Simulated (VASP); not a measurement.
Sc:

```
Sc
1.0
     3.20196    0.00000    0.00000
     1.50211    2.84414    0.00000
     1.54899    0.92645    2.67418
Sc
1
Direct
  0.00000 0.00000 0.00000
```

| Property | Result |
| --- | --- |
| Program | VASP 6.6.1 |
| Task | relaxation of cell and atoms |
| Functional | revPBE |
| Potentials or basis | VASP PAW PBE potentials, release 64 (Sc_sv) |
| Cutoff | 600 eV |
| k mesh | 10 × 10 × 10 |
| Occupations | fermi-dirac, width 0.05 eV |
| Spin | no spin polarisation |

At the start: pressure 2.4 GPa; volume 24.35 Å³/atom.

Q: Where does the relaxation end?

A: Over 6 steps the energy falls by 13.0 meV/atom and the volume is 25.47 Å³/atom (+4.6 %); space group R-3m (No. 166, to 0.1 Å) before, Fm-3m (No. 225, to 0.1 Å).

The path:
```tsv
step	energy change (eV)	largest force (eV/Å)	pressure (GPa)	volume (Å³)
1	0.0000	0.0000	2.42	24.35
2	-0.0115	0.0000	-0.36	25.67
3	-0.0116	0.0000	-0.28	25.62
4	-0.0126	0.0000	-0.12	25.54
5	-0.0129	0.0000	0.03	25.46
6	-0.0130	0.0000	0.00	25.47
```

Final structure:
```
CELL_PARAMETERS angstrom
3.29850 0.05133 0.02175
1.59299 2.88914 0.02708
1.62880 0.97400 2.71250
ATOMIC_POSITIONS crystal
Sc 0.00000 0.00000 0.00000
```

Caveat: the PAW data sets were made with another functional, which shifts forces and pressure a little.

Cost: the revPBE cell relaxation behind this took 4.5 min of wall time on one MPI rank of Intel Xeon 6975P-C (Granite Rapids). The command was `mpirun -np 1 vasp_std > vasp.out`. The host was shared, so the time is rough.
